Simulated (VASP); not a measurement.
# Cu3Sb (Pm-3m) in VASP: further runs

Runs on Cu3Sb. Level: LDA. Tasks: single point.

All numbers are computed with VASP 6.6.1; they aren't measurements. Logs are shortened: lines on timing, memory, paths and dates and some standing lists are left out, and cuts for length are marked.

## (1) The cell of the first run

The structure is cubic, space group Pm-3m (No. 221). Conventional cell: a = 3.798 Å, b = 3.798 Å, c = 3.798 Å, α = 90.00°, β = 90.00°, γ = 90.00°. Within 3.5 Å of Sb (site symmetry m-3m) lie 12 Cu at 2.69 Å. Within 3.5 Å of Cu (site symmetry 4/mmm) lie 4 Sb at 2.69 Å and 8 Cu at 2.69 Å.

## (2) Single point, LDA

Input file INCAR:

```
PREC = Accurate
ENCUT = 600
EDIFF = 1E-6
ISMEAR = -1
SIGMA = 0.1
LREAL = False
LASPH = True
NELM = 120
ALGO = Normal
ISIF = 2
LWAVE = False
LCHARG = False
NBANDS = 27
GGA_COMPAT = False
```

Input file KPOINTS:

```
Automatic mesh
0
Gamma
  6 6 6
```

Input file POSCAR:

```
Cu3Sb
1.0
    3.7977581325      0.0000000000      0.0000000000
    0.0000000000      3.7977581325      0.0000000000
    0.0000000000      0.0000000000      3.7977581325
Sb Cu
1 3
Direct
    0.0000000000      0.0000000000      0.0000000000
    0.0000000000      0.5000000000      0.5000000000
    0.5000000000      0.0000000000      0.5000000000
    0.5000000000      0.5000000000      0.0000000000
```

Potentials or basis: VASP PAW LDA potentials, release 64 (Sb, Cu).

Started as:

```sh
> cat potpaw_LDA.64/Sb/POTCAR potpaw_LDA.64/Cu/POTCAR > POTCAR
> mpirun -np 1 vasp_std > vasp.out
```

OUTCAR:

```text
PREC = Accurate
   ENCUT = 600
   EDIFF = 1E-6
   ISMEAR = -1
   LREAL = False
   LASPH = True
   NELM = 120
   ISIF = 2

 ion  position               nearest neighbor table
   1  0.000  0.000  0.000-   2 2.69   3 2.69   4 2.69   2 2.69   3 2.69   2 2.69   4 2.69   2 2.69
                             3 2.69   4 2.69   3 2.69   4 2.69
   2  0.000  0.500  0.500-   1 2.69   3 2.69   4 2.69   1 2.69   4 2.69   1 2.69   3 2.69   1 2.69
                             3 2.69   4 2.69   4 2.69   3 2.69
   3  0.500  0.000  0.500-   1 2.69   2 2.69   4 2.69   1 2.69   4 2.69   2 2.69   4 2.69   4 2.69
                             1 2.69   2 2.69   1 2.69   2 2.69
   4  0.500  0.500  0.000-   1 2.69   2 2.69   3 2.69   2 2.69   3 2.69   1 2.69   3 2.69   3 2.69
                             1 2.69   2 2.69   2 2.69   1 2.69

  LATTYP: Found a simple cubic cell.
 ALAT       =     3.7977581325

  Lattice vectors:

 A1 = (   3.7977581325,   0.0000000000,   0.0000000000)
 A2 = (   0.0000000000,   3.7977581325,   0.0000000000)
 A3 = (   0.0000000000,   0.0000000000,   3.7977581325)

Analysis of symmetry for initial positions (statically):
=====================================================================
 Subroutine PRICEL returns:
 Original cell was already a primitive cell.

 Routine SETGRP: Setting up the symmetry group for a
 simple cubic supercell.

 Subroutine GETGRP returns: Found 48 space group operations
 (whereof 48 operations were pure point group operations)
 out of a pool of 48 trial point group operations.

The static configuration has the point symmetry O_h .

Analysis of symmetry for dynamics (positions and initial velocities):
=====================================================================
 Subroutine PRICEL returns:
 Original cell was already a primitive cell.

 Routine SETGRP: Setting up the symmetry group for a
 simple cubic supercell.

 Subroutine GETGRP returns: Found 48 space group operations
 (whereof 48 operations were pure point group operations)
 out of a pool of 48 trial point group operations.

The dynamic configuration has the point symmetry O_h .

 Subroutine INISYM returns: Found 48 space group operations
 (whereof 48 operations are pure point group operations),
 and found     1 'primitive' translations

----------------------------------------------------------------------------------------

                                     Primitive cell

  volume of cell :      54.7749

  direct lattice vectors                    reciprocal lattice vectors
     3.797758132  0.000000000  0.000000000     0.263313240  0.000000000  0.000000000
     0.000000000  3.797758132  0.000000000     0.000000000  0.263313240  0.000000000
     0.000000000  0.000000000  3.797758132     0.000000000  0.000000000  0.263313240

  length of vectors
     3.797758132  3.797758132  3.797758132     0.263313240  0.263313240  0.263313240

  position of ions in fractional coordinates (direct lattice)
     0.000000000  0.000000000  0.000000000
     0.000000000  0.500000000  0.500000000
     0.500000000  0.000000000  0.500000000
     0.500000000  0.500000000  0.000000000

  ion indices of the primitive-cell ions
   primitive index   ion index
                 1           1
                 2           2
                 3           3
                 4           4

----------------------------------------------------------------------------------------

 KPOINTS: Automatic mesh

Automatic generation of k-mesh.
 Grid dimensions read from file:
 generate k-points for:    6    6    6

 Generating k-lattice:

  Cartesian coordinates                     Fractional coordinates (reciprocal lattice)
     0.043885540  0.000000000  0.000000000     0.166666667  0.000000000  0.000000000
     0.000000000  0.043885540  0.000000000     0.000000000  0.166666667  0.000000000
     0.000000000  0.000000000  0.043885540     0.000000000  0.000000000  0.166666667

  Length of vectors
     0.043885540  0.043885540  0.043885540

  Shift w.r.t. Gamma in fractional coordinates (k-lattice)
     0.000000000  0.000000000  0.000000000

 Subroutine IBZKPT returns following result:
 ===========================================

 Found     20 irreducible k-points:

 Following reciprocal coordinates:
            Coordinates               Weight
  0.000000  0.000000  0.000000      1.000000
  0.166667  0.000000  0.000000      6.000000
  0.333333  0.000000  0.000000      6.000000
  0.500000  0.000000  0.000000      3.000000
  0.166667  0.166667  0.000000     12.000000
  0.333333  0.166667  0.000000     24.000000
[... 12 lines left out ...]
  0.500000  0.500000  0.333333      6.000000
  0.500000  0.500000  0.500000      1.000000
   k-points           NKPTS =     20   k-points in BZ     NKDIM =     20   number of bands    NBANDS=     27
   number of dos      NEDOS =    301   number of ions     NIONS =      4
   total plane-waves  NPLWV =  27000
   dimension x,y,z NGX =    30 NGY =   30 NGZ =   30
   dimension x,y,z NGXF=    60 NGYF=   60 NGZF=   60
   ions per type =               1   3
   NGX,Y,Z   is equivalent  to a cutoff of  13.13, 13.13, 13.13 a.u.
   NGXF,Y,Z  is equivalent  to a cutoff of  26.26, 26.26, 26.26 a.u.
 SYSTEM =  unknown system
   PREC   = accura    normal or accurate (medium, high low for compatibility)
   ISTART =      0    job   : 0-new  1-cont  2-samecut
   ICHARG =      2    charge: 1-file 2-atom 10-const
   ISPIN  =      1    spin polarized calculation?
   LNONCOLLINEAR =      F non collinear calculations
   LSORBIT =      F    spin-orbit coupling
   LASPH  =      T    aspherical Exc in radial PAW
   ENCUT  =  600.0 eV  44.10 Ry    6.64 a.u.   7.59  7.59  7.59*2*pi/ulx,y,z
   NELM   =    120;   NELMIN=  2; NELMDL= -5     # of ELM steps
   EDIFF  = 0.1E-05   stopping-criterion for ELM
   LREAL  =      F    real-space projection
   EDIFFG = 0.1E-04   stopping-criterion for IOM
   NSW    =      0    number of steps for IOM
   IBRION =     -1    ionic relax: 0-MD 1-quasi-New 2-CG
   NFREE  =      0    steps in history (QN), initial steepest desc. (CG)
   ISIF   =      2    stress and relaxation
   ISYM   =      2    0-nonsym 1-usesym 2-fastsym
   POTIM  = 0.5000    time-step for ionic-motion
   TEBEG  =    0.0;   TEEND  =   0.0 temperature during run
   PSTRESS=    0.0 pullay stress
   NELECT =      38.0000    total number of electrons
   NUPDOWN=      -1.0000    fix difference up-down
   EMIN   =  10.00;   EMAX   =-10.00  energy-range for DOS
   EFERMI =   0.00;   METHOD = LEGACY
   ISMEAR =    -1;   SIGMA  =   0.10  broadening in eV -4-tet -1-fermi 0-gaus
   EFERMI_NEDOS =   21; number of points for ismear=-14 and -15
   IALGO  =     38    algorithm
   IMIX   =      4    mixing-type and parameters
     AMIX     =   0.40;   BMIX     =  1.00
     AMIX_MAG =   1.60;   BMIX_MAG =  1.00
  volume/ion in A,a.u.               =      13.69        92.41
  Fermi-wavevector in a.u.,A,eV,Ry     =   1.449246  2.738678 28.576500  2.100313
  Thomas-Fermi vector in A             =   2.566994
   LORBIT       =      0    0 simple, 1 ext, 2 COOP (PROOUT), +10 PAW based schemes
   GGA     = CA    functional components
   LHFCALC =     F    Hartree Fock is set to
   AEXX    =    0.0000 exact exchange contribution
   IVDW    =     0    specifies the selected vdW correction
   LEPSILON=     F    determine dielectric tensor
   LRPA    =     F    only Hartree local field effects (RPA)
 non-spin polarized calculation
  energy-cutoff  :      600.00
  volume of cell :       54.77
 maximum number of plane-waves:      1856
   NGX = 15   NGY = 15   NGZ = 15

 number of electron      37.9999966 magnetization

 Free energy of the ion-electron system (eV)
  ---------------------------------------------------
  ext. energy  EPLUGINS =         0.00000000
  ---------------------------------------------------
  free energy    TOTEN  =       -18.59194052 eV

  energy without entropy =      -18.54428437  energy(sigma->0) =      -18.56811245

 E-fermi :   9.8917     XC(G=0): -12.6535

 val. band max:        9.8845633507   @ k =   0.5000   0.3333   0.1667
 cond. band min:      10.0167618679   @ k =   0.3333   0.3333   0.1667
 fundamental gap:      0.1321985172
 Fermi energy:         9.8916943065

 k-point     1 :       0.0000    0.0000    0.0000
  band No.  band energies     occupation
      1      -3.2950      2.00000
      2       4.3932      2.00000
      3       5.0765      2.00000
      4       5.0765      2.00000
      5       5.3706      2.00000
      6       5.3706      2.00000
[... 19 lines left out ...]
     26      18.9281      0.00000
     27      18.9281      0.00000

 k-point     2 :       0.1667    0.0000    0.0000
  band No.  band energies     occupation
      1      -3.0358      2.00000
      2       4.0898      2.00000
      3       4.7572      2.00000
      4       5.2227      2.00000
      5       5.3004      2.00000
      6       5.3004      2.00000
[... 19 lines left out ...]
     26      17.7693      0.00000
     27      18.7760      0.00000

 k-point     3 :       0.3333    0.0000    0.0000
  band No.  band energies     occupation
      1      -2.3454      2.00000
      2       2.3675      2.00000
      3       4.9717      2.00000
      4       5.1067      2.00000
      5       5.1067      2.00000
      6       5.5232      2.00000
[... 19 lines left out ...]
     26      18.4450      0.00000
     27      19.8069      0.00000

 k-point     4 :       0.5000    0.0000    0.0000
  band No.  band energies     occupation
      1      -1.8034      2.00000
      2       1.3499      2.00000
      3       5.0039      2.00000
      4       5.0039      2.00000
      5       5.1573      2.00000
      6       5.5903      2.00000
[... 19 lines left out ...]
     26      20.9226      0.00000
     27      20.9226      0.00000
[... 396 lines left out ...]
      4       4.8189      2.00000
      5       5.1782      2.00000
      6       5.4864      2.00000
[... 19 lines left out ...]
     26      21.8970      0.00000
     27      22.6959      0.00000

 k-point    19 :       0.5000    0.5000    0.3333
  band No.  band energies     occupation
      1      -0.2812      2.00000
      2       3.8153      2.00000
      3       3.8153      2.00000
      4       4.8285      2.00000
      5       4.8785      2.00000
      6       5.4849      2.00000
[... 19 lines left out ...]
     26      22.7457      0.00000
     27      23.6274      0.00000

 k-point    20 :       0.5000    0.5000    0.5000
  band No.  band energies     occupation
      1      -0.1375      2.00000
      2       4.8030      2.00000
      3       4.8030      2.00000
      4       4.8030      2.00000
      5       4.8180      2.00000
      6       4.8180      2.00000
[... 19 lines left out ...]
     26      23.6758      0.00000
     27      24.2986      0.00000

------------------------ aborting loop because EDIFF is reached ----------------------------------------

  FORCE on cell =-STRESS in cart. coord.  units (eV):
  Direction    XX          YY          ZZ          XY          YZ          ZX
  --------------------------------------------------------------------------------------
  -------------------------------------------------------------------------------------
  Total        0.2956815      0.2956815      0.2956815      0.0000000      0.0000000     -0.0000000
  in kB        8.6487393      8.6487393      8.6487393      0.0000000      0.0000000     -0.0000000
  external PRESSURE =       8.6487393 kB  Pullay stress =       0.0000000 kB

 VOLUME and BASIS-vectors are now :
 -----------------------------------------------------------------------------
  energy-cutoff  :      600.00
  volume of cell :       54.77
      direct lattice vectors                 reciprocal lattice vectors
     3.797758132  0.000000000  0.000000000     0.263313240  0.000000000  0.000000000
     0.000000000  3.797758132  0.000000000     0.000000000  0.263313240  0.000000000
     0.000000000  0.000000000  3.797758132     0.000000000  0.000000000  0.263313240

 POSITION                                       TOTAL-FORCE (eV/Angst)
 -----------------------------------------------------------------------------------
      0.00000      0.00000      0.00000         0.000000      0.000000      0.000000
      0.00000      1.89888      1.89888         0.000000      0.000000      0.000000
      1.89888      0.00000      1.89888         0.000000      0.000000      0.000000
      1.89888      1.89888      0.00000         0.000000      0.000000      0.000000
 -----------------------------------------------------------------------------------
    total drift:                                0.000000      0.000000     -0.000000

  FREE ENERGIE OF THE ION-ELECTRON SYSTEM (eV)
  ---------------------------------------------------
  free  energy   TOTEN  =       -18.5919405186 eV

  energy  without entropy=      -18.5442843722  energy(sigma->0) =      -18.56811245
```

It took 46 s on 1 thread of Intel Xeon 8481C, shared host; peak memory 0.17 GiB.

Results:

| Item | Value |
| --- | --- |
| Free energy | -18.5919 eV |
| Pressure | 0.9 GPa |
| Band gap on the k mesh | zero (bands 19 and 20 overlap by 2.68 eV) |

Caveat: spin-orbit coupling is left out, which moves the levels of the heavy elements.

[end of part 1 of 2]

The gap in the log of VASP goes by the Fermi energy; the results here count the filled bands.